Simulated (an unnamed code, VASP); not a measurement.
## One calculation of Ti, two programs

File INCAR:

```
SYSTEM = Ti
PREC = Accurate
ENCUT = 520
EDIFF = 1E-6
ISMEAR = 0
SIGMA = 0.15
LREAL = .FALSE.
LASPH = .TRUE.
NELM = 80
ALGO = Fast
ISIF = 2
LWAVE = .FALSE.
LCHARG = .FALSE.
GGA = PE
NBANDS = 32
```

File KPOINTS:

```
Automatic mesh
0
G
  18 18 6
  0 0 0
```

The input POSCAR:

```
Ti
1.0
    2.9382568836      0.0000000000      0.0000000000
   -1.4691284418      2.5446051040      0.0000000000
    0.0000000000      0.0000000000      9.3011146031
Ti
4
Direct
    0.2649254276      0.6666666667      0.1250000000
    0.4017412391      0.6666666667      0.6250000000
    0.6119403421      0.3333333333      0.3750000000
    0.7213929913      0.3333333333      0.8750000000
```

Input for the unnamed code:

```yaml
crystal:
  lattice:
    - [2.9382568836, 0.0, 0.0]
    - [-1.4691284418, 2.544605104, 0.0]
    - [0.0, 0.0, 9.3011146031]
  atoms:
    - { symbol: Ti, position: [0.2649254276, 0.6666666667, 0.125] }
    - { symbol: Ti, position: [0.4017412391, 0.6666666667, 0.625] }
    - { symbol: Ti, position: [0.6119403421, 0.3333333333, 0.375] }
    - { symbol: Ti, position: [0.7213929913, 0.3333333333, 0.875] }
basis:
  ecutwfc: 520.0
kpoints:
  mp_grid: { grid: [18, 18, 6] }
hamiltonian:
  xc: pbe
  pseudopotentials: { kind: paw, paw: { folder: soft_1 } }
scf:
  occupations: { method: gaussian, width: 0.15 }
output:
  forces: true
  stress: true
  eigenvalues: true
  write_density: true
  write_potential: true
  elf: true
  volumetric_format: npy
```

Change from the starting cell: mode 4 frozen in at -0.201 Å and mode 5 at -0.161 Å (largest displacements).

Alike in both runs: task single point; functional PBE; k mesh 18 × 18 × 6; occupations gaussian, width 0.15 eV; no spin polarisation.

```csv
,VASP,unnamed code
version,VASP 6.6.1,unnamed code
potentials or method,"VASP PAW PBE potentials, release 64 (Ti_sv)","scalar-relativistic, plane waves, PAW"
plane-wave cutoff (eV),520,520
valence electrons in the cell,48,48
```

|  | VASP | unnamed code | unnamed code less VASP |
| --- | --- | --- | --- |
| gap on the k mesh at the Fermi level (eV) | none | none | - |
| pressure (GPa) | -0.4 | -0.1 | +0.25 |
| traceless stress, the component that is largest in VASP (GPa) | -0.62 | -0.61 | +0.001 |
| rms of the force components (eV/Å) | 0.169 | 0.168 | -0.0006 |

Atom by atom the forces differ by 0.001 eV/Å (rms over components). A gap of «none» marks a metal or a gap that the smearing closes.

Run times:

|  | unnamed code | VASP |
| --- | --- | --- |
| wall time | 40 s | not given |
| run on | 4 threads | 1 core |
| processor | Arm Neoverse V1 | Intel Xeon 8259CL |
| launch command | `dft run input.yaml --threads 4 --pin off --max-ram 8192MiB --backend cpu --events-out ev --progress --plain --runs-dir out` | `mpirun -np 1 vasp_std > vasp.out` |

Each run was timed once on a shared host, so it is rough. A run may also have computed things that aren't shown. The unnamed code was a development build.
